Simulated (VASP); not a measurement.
# Ti (Fmmm) in VASP: single point with r2SCAN

Aim: the single point of Ti with r2SCAN.

Everything below comes from runs of VASP 6.6.1. Logs are shortened: lines on timing, memory, paths and dates and some standing lists are left out, and cuts for length are marked.

### 1 The cell of the first run

The structure is orthorhombic, space group Fmmm (No. 69). The conventional cell has a = 3.938 Å, b = 4.060 Å, c = 4.182 Å, α = 90.00°, β = 90.00°, γ = 90.00°. Ti (site symmetry mmm) has 12 Ti at 2.83 to 2.91 Å within 3.7 Å.

### 2 Single point, r2SCAN (strain -0.0300 x Voigt [1, -1, 0, 0, 0, 0])

File POSCAR:

```
Ti
1.0
    0.0000000000      2.0909000000      2.0300000000
    1.9691000000      0.0000000000      2.0300000000
    1.9691000000      2.0909000000      0.0000000000
Ti
1
Direct
    0.0000000000      0.0000000000      0.0000000000
```

File INCAR.step1:

```
ALGO = Normal ; EDIFF = 1E-4
ENCUT = 520 ; GGA = PE
ISMEAR = 0 ; LASPH = True
LCHARG = False ; LREAL = False
LWAVE = True ; NBANDS = 12
NELM = 80 ; PREC = Accurate
SIGMA = 0.15
```

File INCAR.step2:

```
ALGO = Normal ; EDIFF = 1E-7
ENCUT = 520 ; ISIF = 2
ISMEAR = 0 ; ISTART = 1
LASPH = True ; LCHARG = False
LMIXTAU = True ; LREAL = False
LWAVE = False ; METAGGA = R2SCAN
NBANDS = 12 ; NELM = 80
PREC = Accurate ; SIGMA = 0.15
```

File KPOINTS:

```
k-points
0
Gamma
  20 20 20
```

Potentials or basis: VASP PAW PBE potentials, release 64 (Ti_sv).

Launch:

```bash
> cat potpaw_PBE.64/Ti_sv/POTCAR > POTCAR
> cp INCAR.step1 INCAR
> mpirun -np 1 vasp_std > vasp.out
> cp INCAR.step2 INCAR
> mpirun -np 1 vasp_std > vasp.out
```

OUTCAR:

```text
EDIFF = 1E-7
   ENCUT = 520
   ISIF = 2
   ISMEAR = 0
   ISTART = 1
   LASPH = True
   LREAL = False
   METAGGA = R2SCAN
   NELM = 80
   PREC = Accurate

 ion  position               nearest neighbor table
   1  0.000  0.000  0.000-

  LATTYP: Found a face centered orthorhombic cell.
 ALAT       =     3.9382000000
 B/A-ratio  =     1.0309278351
 C/A-ratio  =     1.0618556701

  Lattice vectors:

 A1 = (   0.0000000000,   2.0909000000,  -2.0300000000)
 A2 = (   1.9691000000,   2.0909000000,   0.0000000000)
 A3 = (   1.9691000000,   0.0000000000,  -2.0300000000)

Analysis of symmetry for initial positions (statically):
=====================================================================
 Subroutine PRICEL returns:
 Original cell was already a primitive cell.

 Routine SETGRP: Setting up the symmetry group for a
 face centered orthorhombic supercell.

 Subroutine GETGRP returns: Found  8 space group operations
 (whereof  8 operations were pure point group operations)
 out of a pool of  8 trial point group operations.

The static configuration has the point symmetry D_2h.

Analysis of symmetry for dynamics (positions and initial velocities):
=====================================================================
 Subroutine PRICEL returns:
 Original cell was already a primitive cell.

 Routine SETGRP: Setting up the symmetry group for a
 face centered orthorhombic supercell.

 Subroutine GETGRP returns: Found  8 space group operations
 (whereof  8 operations were pure point group operations)
 out of a pool of  8 trial point group operations.

The dynamic configuration has the point symmetry D_2h.

 Subroutine INISYM returns: Found  8 space group operations
 (whereof  8 operations are pure point group operations),
 and found     1 'primitive' translations

----------------------------------------------------------------------------------------

                                     Primitive cell

  volume of cell :      16.7158

  direct lattice vectors                    reciprocal lattice vectors
     0.000000000  2.090900000  2.030000000    -0.253923112  0.239131474  0.246305419
     1.969100000  0.000000000  2.030000000     0.253923112 -0.239131474  0.246305419
     1.969100000  2.090900000  0.000000000     0.253923112  0.239131474 -0.246305419

  length of vectors
     2.914234515  2.828118599  2.872145125     0.426997855  0.426997855  0.426997855

  position of ions in fractional coordinates (direct lattice)
     0.000000000  0.000000000  0.000000000

  ion indices of the primitive-cell ions
   primitive index   ion index
                 1           1

----------------------------------------------------------------------------------------

 KPOINTS: k-points

Automatic generation of k-mesh.
 Grid dimensions read from file:
 generate k-points for:   20   20   20

 Generating k-lattice:

  Cartesian coordinates                     Fractional coordinates (reciprocal lattice)
    -0.012696156  0.011956574  0.012315271     0.050000000 -0.000000000  0.000000000
     0.012696156 -0.011956574  0.012315271    -0.000000000  0.050000000 -0.000000000
     0.012696156  0.011956574 -0.012315271     0.000000000  0.000000000  0.050000000

  Length of vectors
     0.021349893  0.021349893  0.021349893

  Shift w.r.t. Gamma in fractional coordinates (k-lattice)
     0.000000000  0.000000000  0.000000000

 Subroutine IBZKPT returns following result:
 ===========================================

 Found   1166 irreducible k-points:

 Following reciprocal coordinates:
            Coordinates               Weight
  0.000000  0.000000  0.000000      1.000000
  0.050000 -0.000000 -0.000000      8.000000
  0.100000 -0.000000 -0.000000      8.000000
  0.150000 -0.000000 -0.000000      8.000000
  0.200000 -0.000000 -0.000000      8.000000
  0.250000 -0.000000 -0.000000      8.000000
[... 16 lines left out ...]
 -0.400000  0.050000  0.000000      8.000000
 -0.350000  0.050000  0.000000      8.000000
 [... further k-points ...]
   k-points           NKPTS =   1166   k-points in BZ     NKDIM =   1166   number of bands    NBANDS=     12
   number of dos      NEDOS =    301   number of ions     NIONS =      1
   total plane-waves  NPLWV =  13824
   dimension x,y,z NGX =    24 NGY =   24 NGZ =   24
   dimension x,y,z NGXF=    48 NGYF=   48 NGZF=   48
   ions per type =               1
   NGX,Y,Z   is equivalent  to a cutoff of  13.69, 14.11, 13.89 a.u.
   NGXF,Y,Z  is equivalent  to a cutoff of  27.38, 28.22, 27.78 a.u.
 SYSTEM =  unknown system
   PREC   = accura    normal or accurate (medium, high low for compatibility)
   ISTART =      1    job   : 0-new  1-cont  2-samecut
   ICHARG =      0    charge: 1-file 2-atom 10-const
   ISPIN  =      1    spin polarized calculation?
   LNONCOLLINEAR =      F non collinear calculations
   LSORBIT =      F    spin-orbit coupling
   LASPH  =      T    aspherical Exc in radial PAW
   ENCUT  =  520.0 eV  38.22 Ry    6.18 a.u.   5.42  5.26  5.34*2*pi/ulx,y,z
   NELM   =     80;   NELMIN=  2; NELMDL=  0     # of ELM steps
   EDIFF  = 0.1E-06   stopping-criterion for ELM
   LREAL  =      F    real-space projection
   EDIFFG = 0.1E-05   stopping-criterion for IOM
   NSW    =      0    number of steps for IOM
   IBRION =     -1    ionic relax: 0-MD 1-quasi-New 2-CG
   NFREE  =      0    steps in history (QN), initial steepest desc. (CG)
   ISIF   =      2    stress and relaxation
   ISYM   =      2    0-nonsym 1-usesym 2-fastsym
   POTIM  = 0.5000    time-step for ionic-motion
   TEBEG  =    0.0;   TEEND  =   0.0 temperature during run
   PSTRESS=    0.0 pullay stress
   NELECT =      12.0000    total number of electrons
   NUPDOWN=      -1.0000    fix difference up-down
   EMIN   =  10.00;   EMAX   =-10.00  energy-range for DOS
   EFERMI =   0.00;   METHOD = LEGACY
   ISMEAR =     0;   SIGMA  =   0.15  broadening in eV -4-tet -1-fermi 0-gaus
   EFERMI_NEDOS =   21; number of points for ismear=-14 and -15
   IALGO  =     38    algorithm
   IMIX   =      4    mixing-type and parameters
     AMIX     =   0.40;   BMIX     =  1.00
     AMIX_MAG =   1.60;   BMIX_MAG =  1.00
  volume/ion in A,a.u.               =      16.72       112.80
  Fermi-wavevector in a.u.,A,eV,Ry     =   1.465861  2.770076 29.235511  2.148749
  Thomas-Fermi vector in A             =   2.581668
   LORBIT       =      0    0 simple, 1 ext, 2 COOP (PROOUT), +10 PAW based schemes
   METAGGA = R2SCAN    functional components
   LHFCALC =     F    Hartree Fock is set to
   AEXX    =    0.0000 exact exchange contribution
   IVDW    =     0    specifies the selected vdW correction
   LEPSILON=     F    determine dielectric tensor
   LRPA    =     F    only Hartree local field effects (RPA)
 non-spin polarized calculation
 Gauss-broadening in eV      SIGMA  =   0.15
  energy-cutoff  :      520.00
  volume of cell :       16.72
 maximum number of plane-waves:       464
 NGX is ok and might be reduce to    24

 number of electron      12.0000002 magnetization

 Free energy of the ion-electron system (eV)
  ---------------------------------------------------
  ext. energy  EPLUGINS =         0.00000000
  ---------------------------------------------------
  free energy    TOTEN  =       -12.87429604 eV

  energy without entropy =      -12.85666937  energy(sigma->0) =      -12.86548270

 E-fermi :   8.6450     XC(G=0): -12.6086

 val. band max:        8.6435564235   @ k =  -0.2000   0.0000   0.1000
 cond. band min:       8.6459768331   @ k =  -0.1500   0.0000   0.1500
 fundamental gap:      0.0024204096
 Fermi energy:         8.6449643259

 k-point     1 :       0.0000    0.0000    0.0000
  band No.  band energies     occupation
      1     -50.3239      2.00000
      2     -25.0823      2.00000
      3     -25.0800      2.00000
      4     -25.0787      2.00000
      5       2.0974      2.00000
      6       9.4440      0.00000
      7       9.7013      0.00000
      8       9.9290      0.00000
      9      11.3066      0.00000
     10      11.7956      0.00000
     11      24.6874      0.00000
     12      28.9321      0.00000

 k-point     2 :       0.0500   -0.0000   -0.0000
  band No.  band energies     occupation
      1     -50.3203      2.00000
      2     -25.1005      2.00000
      3     -25.0844      2.00000
      4     -25.0811      2.00000
      5       2.1849      2.00000
      6       9.4466      0.00000
      7       9.7014      0.00000
      8       9.9309      0.00000
      9      11.2897      0.00000
     10      11.7686      0.00000
     11      24.7660      0.00000
     12      28.6463      0.00000

 k-point     3 :       0.1000   -0.0000   -0.0000
  band No.  band energies     occupation
      1     -50.3097      2.00000
      2     -25.1587      2.00000
      3     -25.0935      2.00000
      4     -25.0863      2.00000
      5       2.4424      2.00000
      6       9.3901      0.00000
      7       9.7159      0.00000
      8       9.9796      0.00000
      9      11.2541      0.00000
     10      11.6987      0.00000
     11      24.9374      0.00000
     12      27.4907      0.00000
[... 286 lines left out ...]
 k-point    23 :      -0.4000    0.0500    0.0000
  band No.  band energies     occupation
      1     -50.1817      2.00000
      2     -25.8148      2.00000
      3     -25.2079      2.00000
      4     -25.1541      2.00000
      5       5.7494      2.00000
      6       8.8309      0.07968
      7       9.4234      0.00000
      8       9.9129      0.00000
      9      12.3354      0.00000
     10      12.7220      0.00000
     11      18.4342      0.00000
     12      24.1268      0.00000

 k-point    24 :      -0.3500    0.0500    0.0000
  band No.  band energies     occupation
      1     -50.1965      2.00000
      2     -25.7404      2.00000
      3     -25.1972      2.00000
      4     -25.1453      2.00000
      5       5.4270      2.00000
      6       8.6335      1.08642
      7       9.5002      0.00000
      8      10.0041      0.00000
      9      12.0528      0.00000
     10      12.4900      0.00000
     11      19.4682      0.00000
     12      24.4691      0.00000

 [... further k-points ...]

------------------------ aborting loop because EDIFF is reached ----------------------------------------

  FORCE on cell =-STRESS in cart. coord.  units (eV):
  Direction    XX          YY          ZZ          XY          YZ          ZX
  --------------------------------------------------------------------------------------
  -------------------------------------------------------------------------------------
  Total        0.6136143      0.4155471      0.5100358      0.0000000      0.0000000      0.0000000
  in kB       58.8137644     39.8294009     48.8859644      0.0000000      0.0000000      0.0000000
  external PRESSURE =      49.1763766 kB  Pullay stress =       0.0000000 kB

 VOLUME and BASIS-vectors are now :
 -----------------------------------------------------------------------------
  energy-cutoff  :      520.00
  volume of cell :       16.72
      direct lattice vectors                 reciprocal lattice vectors
     0.000000000  2.090900000  2.030000000    -0.253923112  0.239131474  0.246305419
     1.969100000  0.000000000  2.030000000     0.253923112 -0.239131474  0.246305419
     1.969100000  2.090900000  0.000000000     0.253923112  0.239131474 -0.246305419

 POSITION                                       TOTAL-FORCE (eV/Angst)
 -----------------------------------------------------------------------------------
      0.00000      0.00000      0.00000         0.000000      0.000000      0.000000
 -----------------------------------------------------------------------------------
    total drift:                               -0.000000      0.000000     -0.000000

  FREE ENERGIE OF THE ION-ELECTRON SYSTEM (eV)
  ---------------------------------------------------
  free  energy   TOTEN  =       -12.8742960370 eV

  energy  without entropy=      -12.8566693720  energy(sigma->0) =      -12.86548270
```

Wall time 9.5 min (1 thread of AMD EPYC 9R45 (Zen 5), shared host); peak memory 0.31 GiB.

What came out:

```
Free energy            : -12.8743 eV
Pressure               : 4.9 GPa
Band gap on the k mesh : zero (bands 6 and 7 overlap by 1.49 eV)
```

Levels at points of the mesh, in eV from the Fermi level:
```
           k point  band 3  band 4  band 5  band 6  band 7  band 8  band 9  band 10
(0.00, 0.00, 0.00)  -33.72  -33.72   -6.55    0.80    1.06    1.28    2.66     3.15
(0.50, 0.00, 0.00)  -33.85  -33.80   -2.79    0.57    0.71    1.20    3.91     4.12
(0.50, 0.50, 0.00)  -34.04  -33.95   -2.79   -1.85    3.00    4.04    4.07     4.45
(0.50, 0.00, 0.50)  -33.98  -33.94   -2.79   -1.78    2.40    4.08    4.17     4.34
(0.00, 0.50, 0.50)  -34.06  -34.01   -2.79   -1.97    3.65    4.06    4.17     4.37
```

Caveat: the cell differs from its parent crystal (strain -0.0300 x Voigt [1, -1, 0, 0, 0, 0]); the cell stands under pressure; the PAW data sets were made with another functional, which shifts forces and pressure a little.
